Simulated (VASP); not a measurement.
# BN (Fmm2) in VASP: further runs, part 2 of 2

VASP 6.6.1. The steps go on from the part before.

### Step 3. Single point, LDA (strained)

INCAR

```
SYSTEM = BN
PREC = Accurate
ENCUT = 600
EDIFF = 1E-6
ISMEAR = 0
SIGMA = 0.02
LREAL = .FALSE.
LASPH = .TRUE.
NELM = 120
ALGO = Normal
ISIF = 2
LWAVE = .FALSE.
LCHARG = .TRUE.
LELF = .TRUE.
LVHAR = .TRUE.
NBANDS = 11
GGA_COMPAT = .FALSE.
```

KPOINTS

```
Automatic mesh
0
G
  12 12 12
  0 0 0
```

POSCAR

```
BN
1.0
    0.0000000000      3.6574984845      2.2310089945
    1.2927231818      0.0000000000      2.2310089945
    1.2927231818      3.6574984845      0.0000000000
B N
1 1
Direct
   -0.0068762661     -0.0068762661      1.0068762661
    0.6735762561      0.6735762561      0.3264237439
```

Potentials or basis: VASP PAW LDA potentials, release 64 (B, N).

The run is started by

```sh
> cat potpaw_LDA.64/B/POTCAR potpaw_LDA.64/N/POTCAR > POTCAR
> mpirun -np 1 vasp_std > vasp.out
```

OUTCAR:

```text
SYSTEM = BN
   PREC = Accurate
   ENCUT = 600
   EDIFF = 1E-6
   ISMEAR = 0
   LREAL = .FALSE.
   LASPH = .TRUE.
   NELM = 120
   ISIF = 2

 ion  position               nearest neighbor table
   1  0.993  0.993  0.007-   2 1.43   2 1.52   2 1.52
   2  0.674  0.674  0.326-   1 1.43   1 1.52   1 1.52

  LATTYP: Found a face centered orthorhombic cell.
 ALAT       =     2.5854463636
 B/A-ratio  =     1.7258211394
 C/A-ratio  =     2.8292975140

  Lattice vectors:

 A1 = (   0.0000000000,   3.6574984845,   2.2310089945)
 A2 = (  -1.2927231818,   3.6574984845,   0.0000000000)
 A3 = (  -1.2927231818,   0.0000000000,   2.2310089945)

Analysis of symmetry for initial positions (statically):
=====================================================================
 Subroutine PRICEL returns:
 Original cell was already a primitive cell.

 Routine SETGRP: Setting up the symmetry group for a
 face centered orthorhombic supercell.

 Subroutine GETGRP returns: Found  4 space group operations
 (whereof  4 operations were pure point group operations)
 out of a pool of  8 trial point group operations.

The static configuration has the point symmetry C_2v.

Analysis of symmetry for dynamics (positions and initial velocities):
=====================================================================
 Subroutine PRICEL returns:
 Original cell was already a primitive cell.

 Routine SETGRP: Setting up the symmetry group for a
 face centered orthorhombic supercell.

 Subroutine GETGRP returns: Found  4 space group operations
 (whereof  4 operations were pure point group operations)
 out of a pool of  8 trial point group operations.

The dynamic configuration has the point symmetry C_2v.

 Subroutine INISYM returns: Found  4 space group operations
 (whereof  4 operations are pure point group operations),
 and found     1 'primitive' translations

----------------------------------------------------------------------------------------

                                     Primitive cell

  volume of cell :      21.0970

  direct lattice vectors                    reciprocal lattice vectors
     0.000000000  3.657498485  2.231008994    -0.386780408  0.136705457  0.224113843
     1.292723182  0.000000000  2.231008994     0.386780408 -0.136705457  0.224113843
     1.292723182  3.657498485  0.000000000     0.386780408  0.136705457 -0.224113843

  length of vectors
     4.284238123  2.578475200  3.879230386     0.467455325  0.467455325  0.467455325

  position of ions in fractional coordinates (direct lattice)
     0.993123734  0.993123734  0.006876266
     0.673576256  0.673576256  0.326423744

  ion indices of the primitive-cell ions
   primitive index   ion index
                 1           1
                 2           2

----------------------------------------------------------------------------------------

 KPOINTS: Automatic mesh

Automatic generation of k-mesh.
 Grid dimensions read from file:
 generate k-points for:   12   12   12

 Generating k-lattice:

  Cartesian coordinates                     Fractional coordinates (reciprocal lattice)
    -0.032231701  0.011392121  0.018676154     0.083333333  0.000000000  0.000000000
     0.032231701 -0.011392121  0.018676154     0.000000000  0.083333333  0.000000000
     0.032231701  0.011392121 -0.018676154     0.000000000  0.000000000  0.083333333

  Length of vectors
     0.038954610  0.038954610  0.038954610

  Shift w.r.t. Gamma in fractional coordinates (k-lattice)
     0.000000000  0.000000000  0.000000000

 Subroutine IBZKPT returns following result:
 ===========================================

 Found    280 irreducible k-points:

 Following reciprocal coordinates:
            Coordinates               Weight
  0.000000  0.000000  0.000000      1.000000
  0.083333  0.000000 -0.000000      8.000000
  0.166667 -0.000000 -0.000000      8.000000
  0.250000 -0.000000 -0.000000      8.000000
  0.333333 -0.000000 -0.000000      8.000000
  0.416667  0.000000 -0.000000      8.000000
[... 16 lines left out ...]
  0.500000  0.166667 -0.000000      8.000000
 -0.416667  0.166667  0.000000      8.000000
 [... further k-points ...]
   k-points           NKPTS =    280   k-points in BZ     NKDIM =    280   number of bands    NBANDS=     11
   number of dos      NEDOS =    301   number of ions     NIONS =      2
   total plane-waves  NPLWV =  27648
   dimension x,y,z NGX =    36 NGY =   24 NGZ =   32
   dimension x,y,z NGXF=    72 NGYF=   48 NGZF=   64
   ions per type =               1   1
   NGX,Y,Z   is equivalent  to a cutoff of  13.97, 15.47, 13.71 a.u.
   NGXF,Y,Z  is equivalent  to a cutoff of  27.94, 30.95, 27.43 a.u.
 SYSTEM =  BN
   PREC   = accura    normal or accurate (medium, high low for compatibility)
   ISTART =      0    job   : 0-new  1-cont  2-samecut
   ICHARG =      2    charge: 1-file 2-atom 10-const
   ISPIN  =      1    spin polarized calculation?
   LNONCOLLINEAR =      F non collinear calculations
   LSORBIT =      F    spin-orbit coupling
   LASPH  =      T    aspherical Exc in radial PAW
   ENCUT  =  600.0 eV  44.10 Ry    6.64 a.u.   8.56  5.15  7.75*2*pi/ulx,y,z
   NELM   =    120;   NELMIN=  2; NELMDL= -5     # of ELM steps
   EDIFF  = 0.1E-05   stopping-criterion for ELM
   LREAL  =      F    real-space projection
   EDIFFG = 0.1E-04   stopping-criterion for IOM
   NSW    =      0    number of steps for IOM
   IBRION =     -1    ionic relax: 0-MD 1-quasi-New 2-CG
   NFREE  =      0    steps in history (QN), initial steepest desc. (CG)
   ISIF   =      2    stress and relaxation
   ISYM   =      2    0-nonsym 1-usesym 2-fastsym
   POTIM  = 0.5000    time-step for ionic-motion
   TEBEG  =    0.0;   TEEND  =   0.0 temperature during run
   PSTRESS=    0.0 pullay stress
   NELECT =       8.0000    total number of electrons
   NUPDOWN=      -1.0000    fix difference up-down
   EMIN   =  10.00;   EMAX   =-10.00  energy-range for DOS
   EFERMI =   0.00;   METHOD = LEGACY
   ISMEAR =     0;   SIGMA  =   0.02  broadening in eV -4-tet -1-fermi 0-gaus
   EFERMI_NEDOS =   21; number of points for ismear=-14 and -15
   IALGO  =     38    algorithm
   IMIX   =      4    mixing-type and parameters
     AMIX     =   0.40;   BMIX     =  1.00
     AMIX_MAG =   1.60;   BMIX_MAG =  1.00
  volume/ion in A,a.u.               =      10.55        71.18
  Fermi-wavevector in a.u.,A,eV,Ry     =   1.184944  2.239219 19.103835  1.404092
  Thomas-Fermi vector in A             =   2.321148
   LORBIT       =      0    0 simple, 1 ext, 2 COOP (PROOUT), +10 PAW based schemes
   GGA     = CA    functional components
   LHFCALC =     F    Hartree Fock is set to
   AEXX    =    0.0000 exact exchange contribution
   IVDW    =     0    specifies the selected vdW correction
   LEPSILON=     F    determine dielectric tensor
   LRPA    =     F    only Hartree local field effects (RPA)
 non-spin polarized calculation
 Gauss-broadening in eV      SIGMA  =   0.02
  energy-cutoff  :      600.00
  volume of cell :       21.10
 maximum number of plane-waves:       720
 NGX is ok and might be reduce to    36

 number of electron       8.0000000 magnetization

 Free energy of the ion-electron system (eV)
  ---------------------------------------------------
  ext. energy  EPLUGINS =         0.00000000
  ---------------------------------------------------
  free energy    TOTEN  =       -19.06195625 eV

  energy without entropy =      -19.06195625  energy(sigma->0) =      -19.06195625

 E-fermi :   1.1510     XC(G=0):  -9.7402

 val. band max:        1.0620115281   @ k =   0.4167  -0.4167   0.0833
 cond. band min:       4.3641689919   @ k =   0.0000   0.5000   0.5000
 fundamental gap:      3.3021574638
 Fermi energy:         1.1509685043

 k-point     1 :       0.0000    0.0000    0.0000
  band No.  band energies     occupation
      1     -15.9688      2.00000
      2      -3.0984      2.00000
      3      -1.0473      2.00000
      4       0.2473      2.00000
      5       5.4538      0.00000
      6      10.9030      0.00000
      7      12.5975      0.00000
      8      12.8471      0.00000
      9      14.0013      0.00000
     10      24.9157      0.00000
     11      25.3398      0.00000
[... 309 lines left out ...]
 k-point    24 :      -0.4167    0.1667    0.0000
  band No.  band energies     occupation
      1     -12.8263      2.00000
      2      -7.0902      2.00000
      3      -4.3470      2.00000
      4       0.4139      2.00000
      5       5.7046      0.00000
      6      11.4660      0.00000
      7      13.4490      0.00000
      8      15.0587      0.00000
      9      17.8827      0.00000
     10      20.1714      0.00000
     11      21.5768      0.00000

 [... further k-points ...]
[... 5 lines left out ...]
  --------------------------------------------------------------------------------------
  -------------------------------------------------------------------------------------
  Total       -4.4077345     -0.1919874     -3.3250584      0.0000000      0.0000000      0.0000000
  in kB     -334.7379897    -14.5801610   -252.5159745      0.0000000      0.0000000      0.0000000
  external PRESSURE =    -200.6113751 kB  Pullay stress =       0.0000000 kB

 VOLUME and BASIS-vectors are now :
 -----------------------------------------------------------------------------
  energy-cutoff  :      600.00
  volume of cell :       21.10
      direct lattice vectors                 reciprocal lattice vectors
     0.000000000  3.657498485  2.231008994    -0.386780408  0.136705457  0.224113843
     1.292723182  0.000000000  2.231008994     0.386780408 -0.136705457  0.224113843
     1.292723182  3.657498485  0.000000000     0.386780408  0.136705457 -0.224113843

 POSITION                                       TOTAL-FORCE (eV/Angst)
 -----------------------------------------------------------------------------------
      1.29272      3.65750      4.43134         0.000000      0.000000      2.172729
      1.29272      3.65750      3.00551         0.000000      0.000000     -2.172729
 -----------------------------------------------------------------------------------
    total drift:                                0.000000      0.000002     -0.000164

  FREE ENERGIE OF THE ION-ELECTRON SYSTEM (eV)
  ---------------------------------------------------
  free  energy   TOTEN  =       -19.0619562487 eV

  energy  without entropy=      -19.0619562487  energy(sigma->0) =      -19.06195625
```

Wall time 69 s (1 thread of Intel Xeon Platinum 8259CL at 2.50GHz (Skylake/Cascade Lake), shared host); peak memory 0.2 GiB.

What came out:

- Free energy: -19.0620 eV
- Pressure: -20.1 GPa
- Largest force: 2.173 eV/Å
- Band gap on the k mesh: 3.30 eV (least direct gap 4.15 eV)

Forces on the atoms (eV/Å):
```
B    0.000  0.000  2.173
N    0.000  0.000 -2.173
```

Levels at points of the mesh, in eV from the valence-band top:
| k point | band 2 | band 3 | band 4 | band 5 | band 6 | band 7 |
| --- | --- | --- | --- | --- | --- | --- |
| (0.00, 0.00, 0.00) | -4.16 | -2.11 | -0.81 | 4.39 | 9.84 | 11.54 |
| (0.50, 0.00, 0.00) | -8.46 | -4.16 | -1.00 | 4.58 | 8.78 | 12.32 |
| (0.50, 0.50, 0.00) | -8.71 | -3.73 | -0.26 | 4.90 | 8.65 | 11.26 |
| (0.50, 0.00, 0.50) | -5.57 | -2.10 | -0.83 | 8.63 | 9.77 | 10.18 |
| (0.00, 0.50, 0.50) | -8.56 | -3.76 | -1.02 | 3.30 | 9.05 | 13.48 |

Caveat: the cell differs from its parent crystal (strained); the stress differs along the axes, from -33 to -1 GPa; forces of over 1 eV/Å act on the atoms, so gaps and moduli don't describe the material at rest. A k mesh can miss the band edges.
